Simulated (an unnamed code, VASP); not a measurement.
Os: VASP beside the unnamed code

```
CELL_PARAMETERS angstrom
2.71752 0.00000 0.00000
-1.35876 2.35345 0.00000
0.00000 0.00000 4.28446
ATOMIC_POSITIONS crystal
Os 0.33333 0.66667 0.25000
Os 0.66667 0.33333 0.75000
```

Alike in both runs: task single point; functional LDA; k mesh 3 × 3 × 2; occupations fermi-dirac, width 0.1 eV; no spin polarisation.

|  | VASP | unnamed code |
| --- | --- | --- |
| version | VASP 6.6.1 | unnamed code |
| potentials or method | VASP PAW LDA potentials, release 64 (Os), cutoff 520 eV | plane waves (420 eV) with PAW, scalar-relativistic |
| valence electrons in the cell | 16 | 32 |

The unnamed code gave:

```
pressure (GPa)                                                : 10.9
traceless stress, the component that is largest in VASP (GPa) : -33.49
```

Task: Estimate VASP's values.

Result: Pressure (GPa): 11.8; traceless stress, the component that is largest in VASP (GPa): -33.38.

LDA's correlation is that of Perdew and Zunger in VASP and of Perdew and Wang (1992) in the unnamed code. VASP's potentials hold 16 valence electrons a cell and the unnamed code's 32, so a difference there can come from the potentials and not from the codes.

The k mesh is coarse, so the values compare programs but aren't converged. Neither program's run includes spin-orbit coupling.

Cost of the runs:

|  | VASP | unnamed code |
| --- | --- | --- |
| wall time | not given | 0.32 s |
| run on | 1 core | 2 threads |
| processor | Intel Xeon 6975P-C | Arm Neoverse V2 |
| launch command | `mpirun -np 1 vasp_std > vasp.out` | `dft run input.yaml --threads 2 --pin off --max-ram 5120MiB --backend cpu --events-out ev --progress --plain --runs-dir out` |

Each run was timed once on a shared host, so it is rough. A run may also have computed things that aren't shown. The unnamed code was a development build. These times show the scale of the cost.
